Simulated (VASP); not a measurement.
## Sn3Se: single point with PBEsol

The system is Sn3Se.

```xyz
4
Lattice="0.0000 3.6582 3.9783 3.6582 0.0000 3.9783 3.6582 3.6582 0.0000" Properties=species:S:1:pos:R:3 pbc="T T T"
Sn    1.8291    1.8291    1.9891
Sn    5.4873    5.4873    5.9674
Sn    3.6582    3.6582    3.9783
Se    0.0000    0.0000    0.0000
```

This cell differs from its parent crystal: strain +0.0875 x Voigt [0, 0, 1, 0, 0, 0].

| Item | Value |
| --- | --- |
| Program | VASP 6.6.1 |
| Task | single point |
| Functional | PBEsol |
| Potentials or basis | VASP PAW PBE potentials, release 64 (Sn_d, Se) |
| Cutoff | 520 eV |
| k mesh | 12 × 12 × 12 |
| Occupations | gaussian, width 0.15 eV |
| Spin | no spin polarisation |

The pressure is -3.9 GPa and the band gap on the k mesh is zero (bands 24 and 25 overlap by 2.19 eV).

Stress tensor (GPa, compression positive):
```
-3.84  0.00  0.00
 0.00 -3.84  0.00
 0.00  0.00 -4.11
```

Levels at points of the mesh, in eV from the Fermi level:
```
           k point  band 20  band 21  band 22  band 23  band 24  band 25  band 26  band 27  band 28  band 29
(0.00, 0.00, 0.00)    -2.85    -2.85    -2.85    -1.41    -1.41    -1.09    -0.95    -0.16    -0.16     3.90
(0.50, 0.00, 0.00)    -3.30    -3.17    -2.25    -1.92    -0.91     0.30     1.79     2.33     3.09     3.77
(0.50, 0.50, 0.00)    -4.57    -4.57    -0.40     0.52     0.52     1.39     2.94     2.94     3.15     3.39
(0.50, 0.00, 0.50)    -4.80    -4.74    -0.48    -0.09     0.49     0.87     1.89     3.07     3.34     4.37
```

It took 8.8 min on 1 thread of Intel Xeon 8259CL, with other jobs on the host, peak memory 0.58 GiB.

Caveat: the cell differs from its parent crystal (strain +0.0875 x Voigt [0, 0, 1, 0, 0, 0]); the cell stands under tension; the PAW data sets were made with another functional, which shifts forces and pressure a little; spin-orbit coupling is left out, which moves the levels of the heavy elements.
